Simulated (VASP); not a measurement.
# YN (Fm-3m) in VASP: further runs

Aim: see how the results for YN move with the level of theory and the settings. Levels: LDA, PBEsol. Tasks: single point.

All numbers are computed with VASP 6.6.1; they aren't measurements. Logs are shortened: lines on timing, memory, paths and dates and some standing lists are left out, and cuts for length are marked.

### Step 1. The cell of the first run

It takes space group Fm-3m (No. 225, cubic). The conventional cell has a = 4.877 Å, b = 4.877 Å, c = 4.877 Å, α = 90.00°, β = 90.00°, γ = 90.00°. Y (site symmetry m-3m) has 6 N at 2.44 Å within 3.2 Å. N (site symmetry m-3m) has 6 Y at 2.44 Å within 3.2 Å.

### Step 2. Single point, LDA

File INCAR:

```
ALGO = Normal
EDIFF = 1E-6
ENCUT = 600
GGA = CA
GGA_COMPAT = F
ISIF = 2
ISMEAR = -1
LASPH = T
LCHARG = T
LELF = T
LREAL = F
LVHAR = T
LWAVE = F
NBANDS = 15
NELM = 120
PREC = Accurate
SIGMA = 0.05
```

File KPOINTS:

```
k-points
0
Gamma
  9 9 9
```

File POSCAR:

```
YN
1.0
    0.0000000000      2.4385000000      2.4385000000
    2.4385000000      0.0000000000      2.4385000000
    2.4385000000      2.4385000000      0.0000000000
Y N
1 1
Direct
    0.0000000000      0.0000000000      0.0000000000
    0.5000000000      0.5000000000      0.5000000000
```

Potentials or basis: VASP PAW LDA potentials, release 64 (Y_sv, N).

Started as:

```console
> cat potpaw_LDA.64/Y_sv/POTCAR potpaw_LDA.64/N/POTCAR > POTCAR
> mpirun -np 1 vasp_std > vasp.out
```

OUTCAR:

```text
EDIFF = 1E-6
   ENCUT = 600
   GGA = CA
   ISIF = 2
   ISMEAR = -1
   LASPH = T
   LREAL = F
   NELM = 120
   PREC = Accurate

 ion  position               nearest neighbor table
   1  0.000  0.000  0.000-   2 2.44   2 2.44   2 2.44   2 2.44   2 2.44   2 2.44
   2  0.500  0.500  0.500-   1 2.44   1 2.44   1 2.44   1 2.44   1 2.44   1 2.44

  LATTYP: Found a face centered cubic cell.
 ALAT       =     4.8770000000

  Lattice vectors:

 A1 = (   0.0000000000,   2.4385000000,   2.4385000000)
 A2 = (   2.4385000000,   0.0000000000,   2.4385000000)
 A3 = (   2.4385000000,   2.4385000000,   0.0000000000)

Analysis of symmetry for initial positions (statically):
=====================================================================
 Subroutine PRICEL returns:
 Original cell was already a primitive cell.

 Routine SETGRP: Setting up the symmetry group for a
 face centered cubic supercell.

 Subroutine GETGRP returns: Found 48 space group operations
 (whereof 48 operations were pure point group operations)
 out of a pool of 48 trial point group operations.

The static configuration has the point symmetry O_h .

Analysis of symmetry for dynamics (positions and initial velocities):
=====================================================================
 Subroutine PRICEL returns:
 Original cell was already a primitive cell.

 Routine SETGRP: Setting up the symmetry group for a
 face centered cubic supercell.

 Subroutine GETGRP returns: Found 48 space group operations
 (whereof 48 operations were pure point group operations)
 out of a pool of 48 trial point group operations.

The dynamic configuration has the point symmetry O_h .

 Subroutine INISYM returns: Found 48 space group operations
 (whereof 48 operations are pure point group operations),
 and found     1 'primitive' translations

----------------------------------------------------------------------------------------

                                     Primitive cell

  volume of cell :      29.0000

  direct lattice vectors                    reciprocal lattice vectors
     0.000000000  2.438500000  2.438500000    -0.205044084  0.205044084  0.205044084
     2.438500000  0.000000000  2.438500000     0.205044084 -0.205044084  0.205044084
     2.438500000  2.438500000  0.000000000     0.205044084  0.205044084 -0.205044084

  length of vectors
     3.448559772  3.448559772  3.448559772     0.355146772  0.355146772  0.355146772

  position of ions in fractional coordinates (direct lattice)
     0.000000000  0.000000000  0.000000000
     0.500000000  0.500000000  0.500000000

  ion indices of the primitive-cell ions
   primitive index   ion index
                 1           1
                 2           2

----------------------------------------------------------------------------------------

 KPOINTS: k-points

Automatic generation of k-mesh.
 Grid dimensions read from file:
 generate k-points for:    9    9    9

 Generating k-lattice:

  Cartesian coordinates                     Fractional coordinates (reciprocal lattice)
    -0.022782676  0.022782676  0.022782676     0.111111111  0.000000000  0.000000000
     0.022782676 -0.022782676  0.022782676     0.000000000  0.111111111  0.000000000
     0.022782676  0.022782676 -0.022782676     0.000000000  0.000000000  0.111111111

  Length of vectors
     0.039460752  0.039460752  0.039460752

  Shift w.r.t. Gamma in fractional coordinates (k-lattice)
     0.000000000  0.000000000  0.000000000

 Subroutine IBZKPT returns following result:
 ===========================================

 Found     35 irreducible k-points:

 Following reciprocal coordinates:
            Coordinates               Weight
  0.000000  0.000000  0.000000      1.000000
  0.111111  0.000000  0.000000      8.000000
  0.222222  0.000000  0.000000      8.000000
  0.333333  0.000000  0.000000      8.000000
  0.444444  0.000000  0.000000      8.000000
  0.111111  0.111111  0.000000      6.000000
[... 16 lines left out ...]
 -0.333333  0.333333  0.000000     12.000000
  0.444444  0.444444  0.000000      6.000000
 [... further k-points ...]
   k-points           NKPTS =     35   k-points in BZ     NKDIM =     35   number of bands    NBANDS=     15
   number of dos      NEDOS =    301   number of ions     NIONS =      2
   total plane-waves  NPLWV =  21952
   dimension x,y,z NGX =    28 NGY =   28 NGZ =   28
   dimension x,y,z NGXF=    56 NGYF=   56 NGZF=   56
   ions per type =               1   1
   NGX,Y,Z   is equivalent  to a cutoff of  13.50, 13.50, 13.50 a.u.
   NGXF,Y,Z  is equivalent  to a cutoff of  27.00, 27.00, 27.00 a.u.
 SYSTEM =  unknown system
   PREC   = accura    normal or accurate (medium, high low for compatibility)
   ISTART =      0    job   : 0-new  1-cont  2-samecut
   ICHARG =      2    charge: 1-file 2-atom 10-const
   ISPIN  =      1    spin polarized calculation?
   LNONCOLLINEAR =      F non collinear calculations
   LSORBIT =      F    spin-orbit coupling
   LASPH  =      T    aspherical Exc in radial PAW
   ENCUT  =  600.0 eV  44.10 Ry    6.64 a.u.   6.89  6.89  6.89*2*pi/ulx,y,z
   NELM   =    120;   NELMIN=  2; NELMDL= -5     # of ELM steps
   EDIFF  = 0.1E-05   stopping-criterion for ELM
   LREAL  =      F    real-space projection
   EDIFFG = 0.1E-04   stopping-criterion for IOM
   NSW    =      0    number of steps for IOM
   IBRION =     -1    ionic relax: 0-MD 1-quasi-New 2-CG
   NFREE  =      0    steps in history (QN), initial steepest desc. (CG)
   ISIF   =      2    stress and relaxation
   ISYM   =      2    0-nonsym 1-usesym 2-fastsym
   POTIM  = 0.5000    time-step for ionic-motion
   TEBEG  =    0.0;   TEEND  =   0.0 temperature during run
   PSTRESS=    0.0 pullay stress
   NELECT =      16.0000    total number of electrons
   NUPDOWN=      -1.0000    fix difference up-down
   EMIN   =  10.00;   EMAX   =-10.00  energy-range for DOS
   EFERMI =   0.00;   METHOD = LEGACY
   ISMEAR =    -1;   SIGMA  =   0.05  broadening in eV -4-tet -1-fermi 0-gaus
   EFERMI_NEDOS =   21; number of points for ismear=-14 and -15
   IALGO  =     38    algorithm
   IMIX   =      4    mixing-type and parameters
     AMIX     =   0.40;   BMIX     =  1.00
     AMIX_MAG =   1.60;   BMIX_MAG =  1.00
  volume/ion in A,a.u.               =      14.50        97.85
  Fermi-wavevector in a.u.,A,eV,Ry     =   1.342710  2.537353 24.529520  1.802869
  Thomas-Fermi vector in A             =   2.470842
   LORBIT       =      0    0 simple, 1 ext, 2 COOP (PROOUT), +10 PAW based schemes
   GGA     = CA    functional components
   LHFCALC =     F    Hartree Fock is set to
   AEXX    =    0.0000 exact exchange contribution
   IVDW    =     0    specifies the selected vdW correction
   LEPSILON=     F    determine dielectric tensor
   LRPA    =     F    only Hartree local field effects (RPA)
 non-spin polarized calculation
  energy-cutoff  :      600.00
  volume of cell :       29.00
 maximum number of plane-waves:       981
   NGX = 13   NGY = 13   NGZ = 13

 number of electron      16.0000001 magnetization

 Free energy of the ion-electron system (eV)
  ---------------------------------------------------
  ext. energy  EPLUGINS =         0.00000000
  ---------------------------------------------------
  free energy    TOTEN  =       -19.86914807 eV

  energy without entropy =      -19.86851992  energy(sigma->0) =      -19.86883399

 E-fermi :   4.0257     XC(G=0): -11.6228

 val. band max:        3.9771360656   @ k =   0.0000   0.0000   0.0000
 cond. band min:       4.1142678105   @ k =   0.4444   0.4444   0.0000
 fundamental gap:      0.1371317449
 Fermi energy:         4.0256625389

 k-point     1 :       0.0000    0.0000    0.0000
  band No.  band energies     occupation
      1     -36.5312      2.00000
      2     -16.2926      2.00000
      3     -16.2926      2.00000
      4     -16.2926      2.00000
      5      -8.7380      2.00000
      6       3.9771      1.45046
      7       3.9771      1.45045
      8       3.9771      1.45045
      9       7.0388      0.00000
     10       7.0388      0.00000
     11       7.0388      0.00000
     12       8.1889      0.00000
     13       9.0801      0.00000
     14       9.0801      0.00000
     15      14.7482      0.00000

 k-point     2 :       0.1111    0.0000    0.0000
  band No.  band energies     occupation
      1     -36.5164      2.00000
      2     -16.4526      2.00000
      3     -16.3031      2.00000
      4     -16.3031      2.00000
      5      -8.5130      2.00000
      6       3.2207      2.00000
      7       3.5579      1.99983
      8       3.5579      1.99983
      9       7.1393      0.00000
     10       7.3448      0.00000
     11       7.3448      0.00000
     12       8.8789      0.00000
     13       9.7069      0.00000
     14       9.7069      0.00000
     15      15.5511      0.00000

 k-point     3 :       0.2222    0.0000    0.0000
  band No.  band energies     occupation
      1     -36.4787      2.00000
      2     -16.8272      2.00000
      3     -16.3295      2.00000
      4     -16.3295      2.00000
      5      -7.9604      2.00000
      6       1.8476      2.00000
      7       2.7679      2.00000
      8       2.7679      2.00000
      9       7.4503      0.00000
     10       8.1447      0.00000
     11       8.1447      0.00000
     12      10.2352      0.00000
     13      11.1418      0.00000
     14      11.1418      0.00000
     15      17.3301      0.00000

 k-point     4 :       0.3333    0.0000    0.0000
  band No.  band energies     occupation
      1     -36.4353      2.00000
      2     -17.2122      2.00000
      3     -16.3592      2.00000
      4     -16.3592      2.00000
      5      -7.3410      2.00000
      6       0.6337      2.00000
      7       2.0985      2.00000
      8       2.0985      2.00000
      9       8.2012      0.00000
     10       9.2451      0.00000
     11       9.2451      0.00000
     12      11.2134      0.00000
     13      12.7491      0.00000
     14      12.7491      0.00000
     15      17.9404      0.00000
[... 307 lines left out ...]
 k-point    22 :      -0.4444    0.3333    0.0000
  band No.  band energies     occupation
      1     -36.3680      2.00000
      2     -17.1119      2.00000
      3     -16.8213      2.00000
      4     -16.5565      2.00000
      5      -7.8337      2.00000
      6       1.8429      2.00000
      7       2.3715      2.00000
      8       2.7747      2.00000
      9       6.0485      0.00000
     10      10.4626      0.00000
     11      11.1996      0.00000
     12      11.8980      0.00000
     13      12.3466      0.00000
     14      15.2738      0.00000
     15      15.9245      0.00000

 k-point    23 :      -0.3333    0.3333    0.0000
  band No.  band energies     occupation
      1     -36.3720      2.00000
      2     -17.0644      2.00000
      3     -16.9349      2.00000
      4     -16.4915      2.00000
      5      -7.5523      2.00000
      6       1.1753      2.00000
      7       2.2689      2.00000
      8       2.3759      2.00000
      9       7.5328      0.00000
     10       9.5420      0.00000
     11      10.4355      0.00000
     12      11.6261      0.00000
     13      13.5909      0.00000
     14      16.0578      0.00000
     15      17.0669      0.00000

 k-point    24 :       0.4444    0.4444    0.0000
  band No.  band energies     occupation
      1     -36.3674      2.00000
      2     -17.1740      2.00000
      3     -16.6269      2.00000
      4     -16.6269      2.00000
      5      -8.2381      2.00000
      6       2.3418      2.00000
      7       3.5802      1.99973
      8       3.5802      1.99973
      9       4.1143      0.29056
     10      10.7907      0.00000
     11      11.1812      0.00000
     12      11.8408      0.00000
     13      11.8408      0.00000
     14      14.1642      0.00000
     15      15.7559      0.00000

 [... further k-points ...]
[... 5 lines left out ...]
  --------------------------------------------------------------------------------------
  -------------------------------------------------------------------------------------
  Total       -1.0541914     -1.0541914     -1.0541914      0.0000000      0.0000000      0.0000000
  in kB      -58.2413971    -58.2413971    -58.2413971      0.0000000      0.0000000      0.0000000
  external PRESSURE =     -58.2413971 kB  Pullay stress =       0.0000000 kB

 VOLUME and BASIS-vectors are now :
 -----------------------------------------------------------------------------
  energy-cutoff  :      600.00
  volume of cell :       29.00
      direct lattice vectors                 reciprocal lattice vectors
     0.000000000  2.438500000  2.438500000    -0.205044084  0.205044084  0.205044084
     2.438500000  0.000000000  2.438500000     0.205044084 -0.205044084  0.205044084
     2.438500000  2.438500000  0.000000000     0.205044084  0.205044084 -0.205044084

 POSITION                                       TOTAL-FORCE (eV/Angst)
 -----------------------------------------------------------------------------------
      0.00000      0.00000      0.00000         0.000000      0.000000      0.000000
      2.43850      2.43850      2.43850        -0.000000     -0.000000     -0.000000
 -----------------------------------------------------------------------------------
    total drift:                                0.000000      0.000000      0.000000

  FREE ENERGIE OF THE ION-ELECTRON SYSTEM (eV)
  ---------------------------------------------------
  free  energy   TOTEN  =       -19.8691480684 eV

  energy  without entropy=      -19.8685199207  energy(sigma->0) =      -19.86883399
```

Run time: 33 s. Hardware: 1 thread of Intel Xeon 8259CL, shared host; peak memory 0.17 GiB.

What came out:

| Item | Value |
| --- | --- |
| Free energy | -19.8691 eV |
| Pressure | -5.8 GPa |
| Band gap on the k mesh | 0.14 eV (least direct gap 0.53 eV) |

Levels at points of the mesh, in eV from the valence-band top:
| k point | band 6 | band 7 | band 8 | band 9 | band 10 | band 11 |
| --- | --- | --- | --- | --- | --- | --- |
| (0.00, 0.00, 0.00) | 0.00 | 0.00 | 0.00 | 3.06 | 3.06 | 3.06 |

Caveat: the cell stands under tension; an odd mesh through Γ misses points on the zone boundary, where band edges can lie.

(Part 1 of 2 ends here.)
